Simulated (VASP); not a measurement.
Wanted: the native input for a VASP 6.6.1 run.

```
Task                   : single point
Functional             : PBEsol
Potentials or basis    : VASP PAW PBE potentials, release 64 (Mo_sv)
Cutoff                 : 520 eV
k mesh                 : 24 × 24 × 14
Occupations            : gaussian, width 0.15 eV
Spin                   : no spin polarisation
Dipole correction      : no
Further INCAR settings : ALGO = Fast; EDIFF = 1e-06; NBANDS = 21
```

The structure of Mo lies in POSCAR:

```
Mo
1.0
   -1.5646534271      1.5646534271      1.5646534271
    1.5646534271     -1.5646534271      1.5646534271
    3.1293068543      3.1293068543      0.0000000000
Mo
2
Direct
   -0.0508416187      0.0508416187      0.0000000000
    0.5508416187      0.4491583813      0.5000000000
```

This cell differs from its parent crystal: atoms displaced along a vibrational mode.

The input as run:

INCAR

```
SYSTEM = Mo
PREC = Accurate ; ENCUT = 520
EDIFF = 1E-6 ; ISMEAR = 0
SIGMA = 0.15 ; LREAL = .FALSE.
LASPH = .TRUE. ; NELM = 80
ALGO = Fast ; ISIF = 2
LWAVE = .FALSE. ; LCHARG = .FALSE.
GGA = PS ; NBANDS = 21
```

KPOINTS

```
regular mesh
0
G
  24 24 14
  0 0 0
```

Potentials or basis: VASP PAW PBE potentials, release 64 (Mo_sv).

The run is started by

```console
$ cat potpaw_PBE.64/Mo_sv/POTCAR > POTCAR
$ mpirun -np 1 vasp_std > vasp.out
```

Results of the run:

The pressure is 3.8 GPa. The largest force is 1.684 eV/Å and the band gap on the k mesh is zero (bands 14 and 15 overlap by 2.57 eV).

Caveat: the cell differs from its parent crystal (atoms displaced along a vibrational mode); the cell stands under pressure; the PAW data sets were made with another functional, which shifts forces and pressure a little.

Run time: 4.7 min on 1 thread of Intel Xeon 8481C (shared host), peak memory 0.68 GiB.
